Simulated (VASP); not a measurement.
# BN (Cmcm) in VASP: settings compared

BN is run at these levels: PBE, LDA; tasks: single point.

All numbers are computed with VASP 6.6.1; they aren't measurements. Logs are shortened: lines on timing, memory, paths and dates and some standing lists are left out, and cuts for length are marked.

## 1. The cell of the first run

The typed cell holds 4 atoms: a = 2.488 Å, b = 2.488 Å, c = 6.495 Å, α = 90.00°, β = 90.00°, γ = 120.00°.

## 2. Single point, PBE

Contents of INCAR:

```
SYSTEM = BN
ALGO     = Normal         ! electronic algorithm
EDIFF    = 1E-6           ! SCF threshold, eV
ENCUT    = 600            ! plane-wave cutoff, eV
GGA      = PE             ! functional
GGA_COMPAT= .FALSE.      
ISIF     = 2              ! what is computed and relaxed
ISMEAR   = -1             ! smearing method
LASPH    = .TRUE.         ! aspherical terms in the spheres
LCHARG   = .FALSE.        ! write CHGCAR
LREAL    = .FALSE.        ! projectors in reciprocal space
LWAVE    = .FALSE.        ! write WAVECAR
NBANDS   = 16             ! bands
NELM     = 120            ! most SCF steps
PREC     = Accurate       ! precision mode
SIGMA    = 0.01           ! smearing width, eV
```

Contents of KPOINTS:

```
k-points
0
G
  13 13 5
  0 0 0
```

Contents of POSCAR:

```
BN
1.0
    2.4883437615      0.0000000000      0.0000000000
   -1.2441718807      2.1549689108      0.0000000000
    0.0000000000      0.0000000000      6.4954828762
B N
2 2
Direct
    0.3335905386      0.6664094610      0.2500000001
    0.6664094610      0.3335905386      0.7500000004
    0.3342207763      0.6657792232      0.7500000004
    0.6657792232      0.3342207763      0.2500000001
```

Potentials or basis: VASP PAW PBE potentials, release 64 (B, N).

Started as:

```bash
cat potpaw_PBE.64/B/POTCAR potpaw_PBE.64/N/POTCAR > POTCAR
mpirun -np 1 vasp_std > vasp.out
```

OUTCAR:

```text
SYSTEM = BN
   EDIFF = 1E-6
   ENCUT = 600
   GGA = PE
   ISIF = 2
   ISMEAR = -1
   LASPH = .TRUE.
   LREAL = .FALSE.
   NELM = 120
   PREC = Accurate

 ion  position               nearest neighbor table
   1  0.334  0.666  0.250-   4 1.43   4 1.44   4 1.44
   2  0.666  0.334  0.750-   3 1.43   3 1.44   3 1.44
   3  0.334  0.666  0.750-   2 1.43   2 1.44   2 1.44
   4  0.666  0.334  0.250-   1 1.43   1 1.44   1 1.44

  LATTYP: Found a hexagonal cell.
 ALAT       =     2.4883437615
 C/A-ratio  =     2.6103639604

  Lattice vectors:

 A1 = (   2.4883437615,   0.0000000000,   0.0000000000)
 A2 = (  -1.2441718807,   2.1549689108,   0.0000000000)
 A3 = (   0.0000000000,   0.0000000000,   6.4954828762)

Analysis of symmetry for initial positions (statically):
=====================================================================
 Subroutine PRICEL returns:
 Original cell was already a primitive cell.

 Routine SETGRP: Setting up the symmetry group for a
 hexagonal supercell.

 Subroutine GETGRP returns: Found  8 space group operations
 (whereof  4 operations were pure point group operations)
 out of a pool of 24 trial point group operations.

The static configuration has the point symmetry C_2h.
 The point group associated with its full space group is D_2h.

Analysis of symmetry for dynamics (positions and initial velocities):
=====================================================================
 Subroutine PRICEL returns:
 Original cell was already a primitive cell.

 Routine SETGRP: Setting up the symmetry group for a
 hexagonal supercell.

 Subroutine GETGRP returns: Found  8 space group operations
 (whereof  4 operations were pure point group operations)
 out of a pool of 24 trial point group operations.

The dynamic configuration has the point symmetry C_2h.
 The point group associated with its full space group is D_2h.

 Subroutine INISYM returns: Found  8 space group operations
 (whereof  4 operations are pure point group operations),
 and found     1 'primitive' translations

----------------------------------------------------------------------------------------

                                     Primitive cell

  volume of cell :      34.8308

  direct lattice vectors                    reciprocal lattice vectors
     2.488343761  0.000000000  0.000000000     0.401873734  0.232021909  0.000000000
    -1.244171881  2.154968911  0.000000000     0.000000000  0.464043818  0.000000000
[... 84 lines left out ...]
   LNONCOLLINEAR =      F non collinear calculations
   LSORBIT =      F    spin-orbit coupling
   LASPH  =      T    aspherical Exc in radial PAW
   ENCUT  =  600.0 eV  44.10 Ry    6.64 a.u.   4.97  4.97 12.97*2*pi/ulx,y,z
   NELM   =    120;   NELMIN=  2; NELMDL= -5     # of ELM steps
   EDIFF  = 0.1E-05   stopping-criterion for ELM
   LREAL  =      F    real-space projection
[... 7 lines left out ...]
   TEBEG  =    0.0;   TEEND  =   0.0 temperature during run
   PSTRESS=    0.0 pullay stress
   NELECT =      16.0000    total number of electrons
   NUPDOWN=      -1.0000    fix difference up-down
   EMIN   =  10.00;   EMAX   =-10.00  energy-range for DOS
   EFERMI =   0.00;   METHOD = LEGACY
   ISMEAR =    -1;   SIGMA  =   0.01  broadening in eV -4-tet -1-fermi 0-gaus
   EFERMI_NEDOS =   21; number of points for ismear=-14 and -15
   IALGO  =     38    algorithm
   IMIX   =      4    mixing-type and parameters
     AMIX     =   0.40;   BMIX     =  1.00
     AMIX_MAG =   1.60;   BMIX_MAG =  1.00
  volume/ion in A,a.u.               =       8.71        58.76
  Fermi-wavevector in a.u.,A,eV,Ry     =   1.263166  2.387038 21.709310  1.595589
  Thomas-Fermi vector in A             =   2.396537
   LORBIT       =      0    0 simple, 1 ext, 2 COOP (PROOUT), +10 PAW based schemes
   GGA     = PE    functional components
   LHFCALC =     F    Hartree Fock is set to
   AEXX    =    0.0000 exact exchange contribution
   IVDW    =     0    specifies the selected vdW correction
   LEPSILON=     F    determine dielectric tensor
   LRPA    =     F    only Hartree local field effects (RPA)
 non-spin polarized calculation
  energy-cutoff  :      600.00
  volume of cell :       34.83
 maximum number of plane-waves:      1185
   NGX =  9   NGY =  9   NGZ = 25

 number of electron      15.9999998 magnetization

 Free energy of the ion-electron system (eV)
  ---------------------------------------------------
  ext. energy  EPLUGINS =         0.00000000
  ---------------------------------------------------
  free energy    TOTEN  =       -35.12078591 eV

  energy without entropy =      -35.12078591  energy(sigma->0) =      -35.12078591

 E-fermi :   2.8889     XC(G=0): -10.2555

 val. band max:        2.5872562782   @ k =   0.3077   0.3077   0.0000
 cond. band min:       6.8585095269   @ k =   0.4615   0.4615   0.0000
 fundamental gap:      4.2712532487
 Fermi energy:         2.8889059028

 k-point     1 :       0.0000    0.0000    0.0000
  band No.  band energies     occupation
      1     -15.4013      2.00000
      2     -15.0560      2.00000
      3      -3.8726      2.00000
      4      -1.5236      2.00000
      5       1.1676      2.00000
      6       1.2125      2.00000
[... 433 lines left out ...]
      3      -4.6531      2.00000
      4      -4.5600      2.00000
      5      -1.4542      2.00000
      6      -1.3765      2.00000
[... 8 lines left out ...]
     15      18.1636      0.00000
     16      20.8016      0.00000

 [... further k-points ...]

------------------------ aborting loop because EDIFF is reached ----------------------------------------

  FORCE on cell =-STRESS in cart. coord.  units (eV):
  Direction    XX          YY          ZZ          XY          YZ          ZX
  --------------------------------------------------------------------------------------
  -------------------------------------------------------------------------------------
  Total        2.4349682      2.2935853      0.7823341     -0.1224412      0.0000000      0.0000000
  in kB      112.0059373    105.5024763     35.9865328     -5.6321625      0.0000000      0.0000000
  external PRESSURE =      84.4983155 kB  Pullay stress =       0.0000000 kB

 VOLUME and BASIS-vectors are now :
 -----------------------------------------------------------------------------
  energy-cutoff  :      600.00
  volume of cell :       34.83
      direct lattice vectors                 reciprocal lattice vectors
     2.488343761  0.000000000  0.000000000     0.401873734  0.232021909  0.000000000
    -1.244171881  2.154968911  0.000000000     0.000000000  0.464043818  0.000000000
     0.000000000  0.000000000  6.495482876     0.000000000  0.000000000  0.153953142

 POSITION                                       TOTAL-FORCE (eV/Angst)
 -----------------------------------------------------------------------------------
      0.00096      1.43609      1.62387        -0.187230      0.108097      0.000000
      1.24321      0.71888      4.87161         0.187230     -0.108097      0.000000
      0.00331      1.43473      4.87161        -0.187821      0.108439      0.000000
      1.24086      0.72024      1.62387         0.187821     -0.108439      0.000000
 -----------------------------------------------------------------------------------
    total drift:                                0.000000      0.000001      0.000000

  FREE ENERGIE OF THE ION-ELECTRON SYSTEM (eV)
  ---------------------------------------------------
  free  energy   TOTEN  =       -35.1207859133 eV

  energy  without entropy=      -35.1207859133  energy(sigma->0) =      -35.12078591
```

Run time: 2.5 min. Hardware: 1 thread of Intel Xeon 8259CL, shared host; peak memory 0.21 GiB.

What came out:

```yaml
Free_energy: -35.1208 eV
Pressure: 8.4 GPa
Largest_force: 0.217 eV/Å
Band_gap_on_the_k_mesh: 4.27 eV (least direct gap 4.65 eV)
```

Forces on the atoms (eV/Å):
```
B   -0.187  0.108  0.000
B    0.187 -0.108  0.000
N   -0.188  0.108  0.000
N    0.188 -0.108  0.000
```

Stress tensor (GPa, compression positive):
```
11.20 -0.56  0.00
-0.56 10.55  0.00
 0.00  0.00  3.60
```

Caveat: the stress differs along the axes, from 4 to 11 GPa; this functional lacks dispersion, which binds layers or chains, so the pressure and a relaxed spacing across them are unreliable. A k mesh can miss the band edges.

## 3. Single point, LDA

Contents of INCAR:

```
  PREC = Accurate
  ENCUT = 600
  EDIFF = 1E-6
  ISMEAR = -1
  SIGMA = 0.01
  LREAL = F
  LASPH = T
  NELM = 120
  ALGO = Normal
  ISIF = 2
  LWAVE = F
  LCHARG = T
  LELF = T
  LVHAR = T
  NBANDS = 16
  GGA_COMPAT = F
```

Contents of KPOINTS:

```
Automatic mesh
0
Gamma
  13 13 5
```

POSCAR is that of step 2.

Potentials or basis: VASP PAW LDA potentials, release 64 (B, N).

Started as:

```bash
cat potpaw_LDA.64/B/POTCAR potpaw_LDA.64/N/POTCAR > POTCAR
mpirun -np 1 vasp_std > vasp.out
```

OUTCAR:

```text
PREC = Accurate
   ENCUT = 600
   EDIFF = 1E-6
   ISMEAR = -1
   LREAL = F
   LASPH = T
   NELM = 120
   ISIF = 2

 ion  position               nearest neighbor table
   1  0.334  0.666  0.250-   4 1.43   4 1.44   4 1.44
   2  0.666  0.334  0.750-   3 1.43   3 1.44   3 1.44
   3  0.334  0.666  0.750-   2 1.43   2 1.44   2 1.44
   4  0.666  0.334  0.250-   1 1.43   1 1.44   1 1.44

  LATTYP: Found a hexagonal cell.
 ALAT       =     2.4883437615
 C/A-ratio  =     2.6103639604

  Lattice vectors:

 A1 = (   2.4883437615,   0.0000000000,   0.0000000000)
 A2 = (  -1.2441718807,   2.1549689108,   0.0000000000)
 A3 = (   0.0000000000,   0.0000000000,   6.4954828762)

Analysis of symmetry for initial positions (statically):
=====================================================================
 Subroutine PRICEL returns:
 Original cell was already a primitive cell.

 Routine SETGRP: Setting up the symmetry group for a
 hexagonal supercell.

 Subroutine GETGRP returns: Found  8 space group operations
 (whereof  4 operations were pure point group operations)
 out of a pool of 24 trial point group operations.

The static configuration has the point symmetry C_2h.
 The point group associated with its full space group is D_2h.

Analysis of symmetry for dynamics (positions and initial velocities):
=====================================================================
 Subroutine PRICEL returns:
 Original cell was already a primitive cell.

 Routine SETGRP: Setting up the symmetry group for a
 hexagonal supercell.

 Subroutine GETGRP returns: Found  8 space group operations
 (whereof  4 operations were pure point group operations)
 out of a pool of 24 trial point group operations.

The dynamic configuration has the point symmetry C_2h.
 The point group associated with its full space group is D_2h.

 Subroutine INISYM returns: Found  8 space group operations
 (whereof  4 operations are pure point group operations),
[... 119 lines left out ...]
     AMIX     =   0.40;   BMIX     =  1.00
     AMIX_MAG =   1.60;   BMIX_MAG =  1.00
  volume/ion in A,a.u.               =       8.71        58.76
  Fermi-wavevector in a.u.,A,eV,Ry     =   1.263166  2.387038 21.709310  1.595589
  Thomas-Fermi vector in A             =   2.396537
   LORBIT       =      0    0 simple, 1 ext, 2 COOP (PROOUT), +10 PAW based schemes
   GGA     = CA    functional components
   LHFCALC =     F    Hartree Fock is set to
   AEXX    =    0.0000 exact exchange contribution
   IVDW    =     0    specifies the selected vdW correction
   LEPSILON=     F    determine dielectric tensor
   LRPA    =     F    only Hartree local field effects (RPA)
 non-spin polarized calculation
  energy-cutoff  :      600.00
  volume of cell :       34.83
 maximum number of plane-waves:      1185
   NGX =  9   NGY =  9   NGZ = 25

 number of electron      16.0000001 magnetization

 Free energy of the ion-electron system (eV)
  ---------------------------------------------------
  ext. energy  EPLUGINS =         0.00000000
  ---------------------------------------------------
  free energy    TOTEN  =       -38.58406526 eV

  energy without entropy =      -38.58406526  energy(sigma->0) =      -38.58406526

 E-fermi :   2.7067     XC(G=0): -10.6982

 val. band max:        2.4673936933   @ k =   0.3077   0.3077   0.0000
 cond. band min:       6.5400187606   @ k =   0.4615   0.4615   0.0000
 fundamental gap:      4.0726250674
 Fermi energy:         2.7067008636

 k-point     1 :       0.0000    0.0000    0.0000
  band No.  band energies     occupation
      1     -15.3133      2.00000
      2     -14.9445      2.00000
      3      -4.1132      2.00000
      4      -1.6704      2.00000
      5       1.0351      2.00000
      6       1.0806      2.00000
[... 433 lines left out ...]
      3      -4.7298      2.00000
      4      -4.6323      2.00000
      5      -1.5855      2.00000
      6      -1.5061      2.00000
[... 8 lines left out ...]
     15      17.8050      0.00000
     16      20.5511      0.00000

 [... further k-points ...]

------------------------ aborting loop because EDIFF is reached ----------------------------------------

  FORCE on cell =-STRESS in cart. coord.  units (eV):
  Direction    XX          YY          ZZ          XY          YZ          ZX
  --------------------------------------------------------------------------------------
  -------------------------------------------------------------------------------------
  Total        0.2534115      0.1162565     -0.0606545     -0.1187796      0.0000000      0.0000000
  in kB       11.6566565      5.3476763     -2.7900432     -5.4637371      0.0000000      0.0000000
  external PRESSURE =       4.7380965 kB  Pullay stress =       0.0000000 kB

 VOLUME and BASIS-vectors are now :
 -----------------------------------------------------------------------------
  energy-cutoff  :      600.00
  volume of cell :       34.83
      direct lattice vectors                 reciprocal lattice vectors
     2.488343761  0.000000000  0.000000000     0.401873734  0.232021909  0.000000000
    -1.244171881  2.154968911  0.000000000     0.000000000  0.464043818  0.000000000
     0.000000000  0.000000000  6.495482876     0.000000000  0.000000000  0.153953142

 POSITION                                       TOTAL-FORCE (eV/Angst)
 -----------------------------------------------------------------------------------
      0.00096      1.43609      1.62387        -0.184959      0.106786      0.000000
      1.24321      0.71888      4.87161         0.184959     -0.106786      0.000000
      0.00331      1.43473      4.87161        -0.185611      0.107162      0.000000
      1.24086      0.72024      1.62387         0.185611     -0.107162     -0.000000
 -----------------------------------------------------------------------------------
    total drift:                                0.000000      0.000001      0.000000

  FREE ENERGIE OF THE ION-ELECTRON SYSTEM (eV)
  ---------------------------------------------------
  free  energy   TOTEN  =       -38.5840652566 eV

  energy  without entropy=      -38.5840652566  energy(sigma->0) =      -38.58406526
```

OSZICAR:

```text
N       E                     dE             d eps       ncg     rms          rms(c)
DAV:   1     0.507414118357E+02    0.50741E+02   -0.87149E+03  4728   0.104E+03
DAV:   2    -0.394670686961E+02   -0.90208E+02   -0.81456E+02  6528   0.223E+02
DAV:   3    -0.426395267419E+02   -0.31725E+01   -0.31574E+01  6144   0.409E+01
DAV:   4    -0.426565296075E+02   -0.17003E-01   -0.17001E-01  5824   0.350E+00
DAV:   5    -0.426566740361E+02   -0.14443E-03   -0.14443E-03  6088   0.301E-01    0.112E+01
DAV:   6    -0.390726565077E+02    0.35840E+01   -0.57720E+00  5824   0.182E+01    0.484E+00
DAV:   7    -0.387055321587E+02    0.36712E+00   -0.50657E-01  6464   0.502E+00    0.299E+00
DAV:   8    -0.385896896745E+02    0.11584E+00   -0.27549E-01  6376   0.355E+00    0.478E-01
DAV:   9    -0.385840718680E+02    0.56178E-02   -0.16666E-02  5416   0.101E+00    0.186E-01
DAV:  10    -0.385840519936E+02    0.19874E-04   -0.76388E-04  6312   0.207E-01    0.255E-02
DAV:  11    -0.385840653110E+02   -0.13317E-04   -0.27442E-05  5432   0.427E-02    0.179E-02
DAV:  12    -0.385840652566E+02    0.54413E-07   -0.60103E-06  5928   0.178E-02
   1 F= -.38584065E+02 E0= -.38584065E+02  d E =-.157136E-12
```

stdout:

```text
POSCAR found type information on POSCAR B N
 POSCAR found :  2 types and       4 ions
 scaLAPACK will be used
 LDA part: xc-table for (Slater(with rela. corr.)+CA(PZ))
 , standard interpolation
 POSCAR, INCAR and KPOINTS ok, starting setup
 FFT: planning ... GRIDC
 FFT: planning ... GRID_SOFT
 FFT: planning ... GRID
 WAVECAR not read
 entering main loop
```

Wall time 2.4 min (1 thread of Intel Xeon 8259CL, shared host); peak memory 0.2 GiB.

Results:

```
Free energy            : -38.5841 eV
Pressure               : 0.5 GPa
Largest force          : 0.214 eV/Å
Band gap on the k mesh : 4.07 eV (least direct gap 4.46 eV)
```

Forces in eV/Å, atoms in the order of the input:
```
B   -0.185  0.107  0.000
B    0.185 -0.107  0.000
N   -0.186  0.107  0.000
N    0.186 -0.107  0.000
```

Levels at points of the mesh, in eV from the valence-band top:
```tsv
k point	band 5	band 6	band 7	band 8	band 9	band 10	band 11	band 12
(0.00, 0.00, 0.00)	-1.43	-1.39	-1.32	-1.27	5.04	10.32	11.44	11.59
```

A k mesh can miss the band edges.

(Continued in part 2 of 2.)
